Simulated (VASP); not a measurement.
# Re (Fm-3m) in VASP: relaxation of cell and atoms with r2SCAN

Aim: the relaxation of cell and atoms of Re with r2SCAN.

Everything below comes from runs of VASP 6.6.1. Logs are shortened: lines on timing, memory, paths and dates and some standing lists are left out, and cuts for length are marked.

### Step 1. The cell of the first run

It takes space group Fm-3m (No. 225, cubic). Conventional cell: a = 4.053 Å, b = 4.053 Å, c = 4.053 Å, α = 90.00°, β = 90.00°, γ = 90.00°. Within 3.8 Å of Re (site symmetry m-3m) lie 12 Re at 2.87 Å.

This isn't the form of Re at room conditions, which is hcp.

### Step 2. Relaxation of cell and atoms, r2SCAN

POSCAR

```
Re
1.0
    0.0000000000      2.0263214968      2.0263214968
    2.0263214968      0.0000000000      2.0263214968
    2.0263214968      2.0263214968      0.0000000000
Re
1
Direct
    0.0000000000      0.0000000000      0.0000000000
```

INCAR.step1

```
ALGO = All
EDIFF = 1E-5
EDIFFG = -0.005
ENCUT = 550
GGA = PE
GGA_COMPAT = False
IBRION = 2
ISEARCH = 1
ISIF = 3
ISMEAR = -1
KPAR = 4
LASPH = True
LCHARG = False
LREAL = False
LWAVE = True
NELM = 300
NELMIN = 4
NSW = 100
PREC = Accurate
SIGMA = 0.05
```

INCAR.step2

```
ALGO = All
EDIFF = 1E-7
EDIFFG = -0.005
ENCUT = 550
GGA_COMPAT = False
IBRION = 2
ISEARCH = 1
ISIF = 3
ISMEAR = -1
ISTART = 1
KPAR = 4
LASPH = True
LCHARG = False
LMIXTAU = True
LREAL = False
LWAVE = False
METAGGA = R2SCAN
NELM = 300
NELMIN = 4
NSW = 100
PREC = Accurate
SIGMA = 0.05
```

KPOINTS

```
k-points
0
Gamma
  14 14 14
```

Potentials or basis: VASP PAW PBE potentials, release 64 (Re).

The run is started by

```sh
> cat potpaw_PBE.64/Re/POTCAR > POTCAR
> cp INCAR.step1 INCAR
> mpirun -np 4 vasp_std > vasp.out
> cp INCAR.step2 INCAR
> mpirun -np 4 vasp_std > vasp.out
```

OUTCAR:

```text
EDIFF = 1E-7
   EDIFFG = -0.005
   ENCUT = 550
   IBRION = 2
   ISIF = 3
   ISMEAR = -1
   ISTART = 1
   LASPH = True
   LREAL = False
   METAGGA = R2SCAN
   NELM = 300
   NELMIN = 4
   NSW = 100
   PREC = Accurate

 ion  position               nearest neighbor table
   1  0.000  0.000  0.000-

  LATTYP: Found a face centered cubic cell.
 ALAT       =     4.0526429936

  Lattice vectors:

 A1 = (   0.0000000000,   2.0263214968,   2.0263214968)
 A2 = (   2.0263214968,   0.0000000000,   2.0263214968)
 A3 = (   2.0263214968,   2.0263214968,   0.0000000000)

Analysis of symmetry for initial positions (statically):
=====================================================================
 Subroutine PRICEL returns:
 Original cell was already a primitive cell.

 Routine SETGRP: Setting up the symmetry group for a
 face centered cubic supercell.

 Subroutine GETGRP returns: Found 48 space group operations
 (whereof 48 operations were pure point group operations)
 out of a pool of 48 trial point group operations.

The static configuration has the point symmetry O_h .

Analysis of symmetry for dynamics (positions and initial velocities):
=====================================================================
 Subroutine PRICEL returns:
 Original cell was already a primitive cell.

 Routine SETGRP: Setting up the symmetry group for a
 face centered cubic supercell.

 Subroutine GETGRP returns: Found 48 space group operations
 (whereof 48 operations were pure point group operations)
 out of a pool of 48 trial point group operations.

The dynamic configuration has the point symmetry O_h .

 Subroutine INISYM returns: Found 48 space group operations
 (whereof 48 operations are pure point group operations),
 and found     1 'primitive' translations

----------------------------------------------------------------------------------------

                                     Primitive cell

  volume of cell :      16.6401

  direct lattice vectors                    reciprocal lattice vectors
     0.000000000  2.026321497  2.026321497    -0.246752552  0.246752552  0.246752552
     2.026321497  0.000000000  2.026321497     0.246752552 -0.246752552  0.246752552
     2.026321497  2.026321497  0.000000000     0.246752552  0.246752552 -0.246752552

  length of vectors
     2.865651343  2.865651343  2.865651343     0.427387957  0.427387957  0.427387957

  position of ions in fractional coordinates (direct lattice)
     0.000000000  0.000000000  0.000000000

  ion indices of the primitive-cell ions
   primitive index   ion index
                 1           1

----------------------------------------------------------------------------------------

 KPOINTS: k-points

Automatic generation of k-mesh.
 Grid dimensions read from file:
 generate k-points for:   14   14   14

 Generating k-lattice:

  Cartesian coordinates                     Fractional coordinates (reciprocal lattice)
    -0.017625182  0.017625182  0.017625182     0.071428571  0.000000000  0.000000000
     0.017625182 -0.017625182  0.017625182     0.000000000  0.071428571  0.000000000
     0.017625182  0.017625182 -0.017625182     0.000000000  0.000000000  0.071428571

  Length of vectors
     0.030527711  0.030527711  0.030527711

  Shift w.r.t. Gamma in fractional coordinates (k-lattice)
     0.000000000  0.000000000  0.000000000

 Subroutine IBZKPT returns following result:
 ===========================================

 Found    104 irreducible k-points:

 Following reciprocal coordinates:
            Coordinates               Weight
  0.000000  0.000000  0.000000      1.000000
  0.071429  0.000000  0.000000      8.000000
  0.142857  0.000000  0.000000      8.000000
  0.214286  0.000000  0.000000      8.000000
  0.285714  0.000000  0.000000      8.000000
  0.357143  0.000000  0.000000      8.000000
[... 16 lines left out ...]
  0.214286  0.142857  0.000000     24.000000
  0.285714  0.142857  0.000000     24.000000
 [... further k-points ...]
   k-points           NKPTS =    104   k-points in BZ     NKDIM =    104   number of bands    NBANDS=      7
   number of dos      NEDOS =    301   number of ions     NIONS =      1
   total plane-waves  NPLWV =  13824
   dimension x,y,z NGX =    24 NGY =   24 NGZ =   24
   dimension x,y,z NGXF=    48 NGYF=   48 NGZF=   48
   ions per type =               1
   NGX,Y,Z   is equivalent  to a cutoff of  13.92, 13.92, 13.92 a.u.
   NGXF,Y,Z  is equivalent  to a cutoff of  27.85, 27.85, 27.85 a.u.
 SYSTEM =  unknown system
   PREC   = accura    normal or accurate (medium, high low for compatibility)
   ISTART =      1    job   : 0-new  1-cont  2-samecut
   ICHARG =      0    charge: 1-file 2-atom 10-const
   ISPIN  =      1    spin polarized calculation?
   LNONCOLLINEAR =      F non collinear calculations
   LSORBIT =      F    spin-orbit coupling
   LASPH  =      T    aspherical Exc in radial PAW
   ENCUT  =  550.0 eV  40.42 Ry    6.36 a.u.   5.48  5.48  5.48*2*pi/ulx,y,z
   NELM   =    300;   NELMIN=  4; NELMDL=  0     # of ELM steps
   EDIFF  = 0.1E-06   stopping-criterion for ELM
   LREAL  =      F    real-space projection
   EDIFFG = -.5E-02   stopping-criterion for IOM
   NSW    =    100    number of steps for IOM
   IBRION =      2    ionic relax: 0-MD 1-quasi-New 2-CG
   NFREE  =      1    steps in history (QN), initial steepest desc. (CG)
   ISIF   =      3    stress and relaxation
   ISYM   =      2    0-nonsym 1-usesym 2-fastsym
   POTIM  = 0.5000    time-step for ionic-motion
   TEBEG  =    0.0;   TEEND  =   0.0 temperature during run
   PSTRESS=    0.0 pullay stress
   NELECT =       7.0000    total number of electrons
   NUPDOWN=      -1.0000    fix difference up-down
   EMIN   =  10.00;   EMAX   =-10.00  energy-range for DOS
   EFERMI =   0.00;   METHOD = LEGACY
   ISMEAR =    -1;   SIGMA  =   0.05  broadening in eV -4-tet -1-fermi 0-gaus
   EFERMI_NEDOS =   21; number of points for ismear=-14 and -15
   IALGO  =     58    algorithm
   IMIX   =      4    mixing-type and parameters
     AMIX     =   0.40;   BMIX     =  1.00
     AMIX_MAG =   1.60;   BMIX_MAG =  1.00
  volume/ion in A,a.u.               =      16.64       112.29
  Fermi-wavevector in a.u.,A,eV,Ry     =   1.226655  2.318042 20.472454  1.504683
  Thomas-Fermi vector in A             =   2.361648
   LORBIT       =      0    0 simple, 1 ext, 2 COOP (PROOUT), +10 PAW based schemes
   METAGGA = R2SCAN    functional components
   LHFCALC =     F    Hartree Fock is set to
   AEXX    =    0.0000 exact exchange contribution
   IVDW    =     0    specifies the selected vdW correction
   LEPSILON=     F    determine dielectric tensor
   LRPA    =     F    only Hartree local field effects (RPA)
 conjugate gradient relaxation of ions
 non-spin polarized calculation
  energy-cutoff  :      550.00
  volume of cell :       16.64
 maximum number of plane-waves:       531
 NGX is ok and might be reduce to    24

--------------------------------------- Ionic step        1  -------------------------------------------

 number of electron       7.0000000 magnetization

 Free energy of the ion-electron system (eV)
  ---------------------------------------------------
  ext. energy  EPLUGINS =         0.00000000
  ---------------------------------------------------
  free energy    TOTEN  =       -52.15297681 eV

  energy without entropy =      -52.14338106  energy(sigma->0) =      -52.14817894

------------------------ aborting loop because EDIFF is reached ----------------------------------------

  FORCE on cell =-STRESS in cart. coord.  units (eV):
  Direction    XX          YY          ZZ          XY          YZ          ZX
  --------------------------------------------------------------------------------------
  -------------------------------------------------------------------------------------
  Total       -3.7544089     -3.7544089     -3.7544089     -0.0000000     -0.0000000     -0.0000000
  in kB     -361.4906787   -361.4906787   -361.4906787     -0.0000000     -0.0000000     -0.0000000
  external PRESSURE =    -361.4906787 kB  Pullay stress =       0.0000000 kB
[... 20 lines left out ...]
  energy  without entropy=      -52.1433808633  energy(sigma->0) =      -52.14817884

--------------------------------------- Ionic step        2  -------------------------------------------

 number of electron       7.0000000 magnetization

 E-fermi :  15.3116     XC(G=0): -18.1465

 val. band max:       15.3098207994   @ k =   0.3571   0.2143   0.0000
 cond. band min:      15.3146927816   @ k =  -0.2143   0.2143   0.0000
 fundamental gap:      0.0048719823
 Fermi energy:        15.3116259524

 k-point     1 :       0.0000    0.0000    0.0000
  band No.  band energies     occupation
      1       1.6689      2.00000
      2      11.0861      2.00000
      3      11.0861      2.00000
      4      11.0861      2.00000
      5      17.6901      0.00000
      6      17.6901      0.00000
      7      29.6564      0.00000
[... 293 lines left out ...]
  FREE ENERGIE OF THE ION-ELECTRON SYSTEM (eV)
  ---------------------------------------------------
  free  energy   TOTEN  =       -52.3780246749 eV

  energy  without entropy=      -52.3692440768  energy(sigma->0) =      -52.37363438

[... ionic steps 4 to 13 ...]

--------------------------------------- Ionic step       14  -------------------------------------------

 number of electron       7.0000000 magnetization

------------------------ aborting loop because EDIFF is reached ----------------------------------------

  FORCE on cell =-STRESS in cart. coord.  units (eV):
  Direction    XX          YY          ZZ          XY          YZ          ZX
  --------------------------------------------------------------------------------------
  -------------------------------------------------------------------------------------
  Total       -0.0119734     -0.0119734     -0.0119734     -0.0000000      0.0000000      0.0000000
  in kB       -1.2996420     -1.2996420     -1.2996420     -0.0000000      0.0000000      0.0000000
  external PRESSURE =      -1.2996420 kB  Pullay stress =       0.0000000 kB
[... 55 lines left out ...]
  energy  without entropy=      -52.3820951053  energy(sigma->0) =      -52.38646761

--------------------------------------- Ionic step       16  -------------------------------------------

 number of electron       7.0000000 magnetization

 Free energy of the ion-electron system (eV)
  ---------------------------------------------------
  ext. energy  EPLUGINS =         0.00000000
  ---------------------------------------------------
  free energy    TOTEN  =       -52.39084594 eV

  energy without entropy =      -52.38209882  energy(sigma->0) =      -52.38647238

 E-fermi :   7.9532     XC(G=0): -14.9756

 val. band max:        7.9450841882   @ k =  -0.2143   0.2857   0.0714
 cond. band min:       8.0058011100   @ k =  -0.4286   0.2857   0.1429
 fundamental gap:      0.0607169218
 Fermi energy:         7.9532467773

 k-point     1 :       0.0000    0.0000    0.0000
  band No.  band energies     occupation
      1      -2.6794      2.00000
      2       5.9306      2.00000
      3       5.9306      2.00000
      4       5.9306      2.00000
      5       9.3265      0.00000
      6       9.3265      0.00000
      7      22.4530      0.00000
[... 258 lines left out ...]
  FREE ENERGIE OF THE ION-ELECTRON SYSTEM (eV)
  ---------------------------------------------------
  free  energy   TOTEN  =       -52.3908459392 eV

  energy  without entropy=      -52.3820989388  energy(sigma->0) =      -52.38647244

 reached required accuracy - stopping structural energy minimisation
```

It took 11 min on 4 MPI ranks of Intel Xeon Platinum 8175M at 2.50GHz (Skylake/Cascade Lake), shared host; peak memory 0.17 GiB.

What came out:

```yaml
Free_energy: -52.3908 eV
Relaxed_volume: 14.76 Å³/atom
Relaxed_cell: a = 2.753 Å, b = 2.753 Å, c = 2.753 Å, α = 60.00°, β = 60.00°, γ = 60.00°
Space_group_after_relaxing_to_0.1_Å: Fm-3m (No. 225)
Pressure_after_relaxing: 0.0 GPa
Band_gap_on_the_k_mesh: zero (an odd number of electrons rules out a gap without spin polarisation)
```

Final structure:
```xyz
1
Lattice="0.0000 1.9468 1.9468 1.9468 0.0000 1.9468 1.9468 1.9468 0.0000" Properties=species:S:1:pos:R:3 pbc="T T T"
Re    0.0000    0.0000    0.0000
```

Caveat: the PAW data sets were made with another functional, which shifts forces and pressure a little; spin-orbit coupling is left out, which moves the levels of the heavy elements.

The gap in the log of VASP goes by the Fermi energy; the results here count the filled bands.